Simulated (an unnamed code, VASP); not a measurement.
Two plane-wave programs on Au2S

```xyz
6
Lattice="5.2782 0.0000 0.0000 0.0000 5.2782 0.0000 0.0000 0.0000 5.2782" Properties=species:S:1:pos:R:3 pbc="T T T"
S     0.0000    0.0000    0.0000
S     2.6391    2.6391    2.6391
Au    1.3195    1.3195    1.3195
Au    1.3195    3.9586    3.9586
Au    3.9586    3.9586    1.3195
Au    3.9586    1.3195    3.9586
```

Alike in both runs: functional r2SCAN; k mesh 6 × 6 × 6; occupations gaussian, width 0.02 eV; no spin polarisation.

The unnamed code relaxed the structure, and its values are those at the end. VASP's run is a single point on that final structure, the one shown.

|  | VASP | unnamed code |
| --- | --- | --- |
| version | VASP 6.6.1 | unnamed code |
| potentials or method | VASP PAW PBE potentials, release 64 (S, Au) | scalar-relativistic, plane waves, PAW |
| plane-wave cutoff (eV) | 520 | 500 |
| valence electrons in the cell | 56 | 88 |

The unnamed code gave:

| Quantity | Value |
| --- | --- |
| gap on the k mesh at the Fermi level (eV) | 2.43 |
| least direct gap on the mesh (eV) | 2.43 |
| pressure (GPa) | 0.0 |

Task: What did VASP give for the same quantities?

Result: gap on the k mesh at the Fermi level (eV): 2.44; least direct gap on the mesh (eV): 2.44; pressure (GPa): -0.1.

VASP's potentials were made for PBE, not for r2SCAN. VASP's potentials hold 56 valence electrons a cell and the unnamed code's 88, so a difference there can come from the potentials and not from the codes.

Spin-orbit coupling is off throughout.

Time and hardware:

- unnamed code: 66 s of wall time on 1 thread of an Intel Xeon Platinum 8375C (Ice Lake), started by `dft run input.yaml --threads 1 --pin off --max-ram 2560MiB --backend cpu --events-out ev --progress --plain --runs-dir out`.

Each run was timed once on a host shared with other jobs, which can slow it. The unnamed code's time covers its whole relaxation, of 3 steps. The unnamed code was a development build. These times show the scale of the cost.
